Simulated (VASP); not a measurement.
In2BiP, 4 atoms in the cell. The structure is trigonal, space group P3m1 (No. 156). The conventional cell has a = 4.503 Å, b = 4.503 Å, c = 7.480 Å, α = 90.00°, β = 90.00°, γ = 120.00°. Within 3.6 Å of In (site symmetry 3m) lie 3 P at 2.69 Å and 1 Bi at 2.96 Å. Within 3.4 Å of In (site symmetry 3m) lie 1 P at 2.60 Å and 3 Bi at 2.87 Å. Bi (site symmetry 3m) has 4 In at 2.87 to 2.96 Å within 3.8 Å. Within 3.4 Å of P (site symmetry 3m) lie 4 In at 2.60 to 2.69 Å. 

* Program: VASP 6.6.1
* Task: single point
* Functional: PBE
* Potentials or basis: VASP PAW PBE potentials, release 64 (In_d, Bi_d, P)
* Cutoff: 520 eV
* k mesh: 6 × 6 × 4
* Occupations: gaussian, width 0.1 eV
* Spin: no spin polarisation
* Dipole correction: no
* Further INCAR settings: ALGO = Normal; EDIFF = 1e-06; NBANDS = 31

Potentials or basis: VASP PAW PBE potentials, release 64 (In_d, Bi_d, P).

Launch:

```console
$ cat potpaw_PBE.64/In_d/POTCAR potpaw_PBE.64/Bi_d/POTCAR potpaw_PBE.64/P/POTCAR > POTCAR
$ mpirun -np 1 vasp_std > vasp.out
```

Hardware: 1 thread of Intel(R) Xeon(R) 6975P-C (Granite Rapids), with other jobs on the host.

**Question.** Estimate the wall time of this run.

**Answer.** Run time: 38 s on 1 thread of Intel(R) Xeon(R) 6975P-C (Granite Rapids), on a shared host, peak memory 0.3 GiB. Counts: scf iterations 15, k points 24.
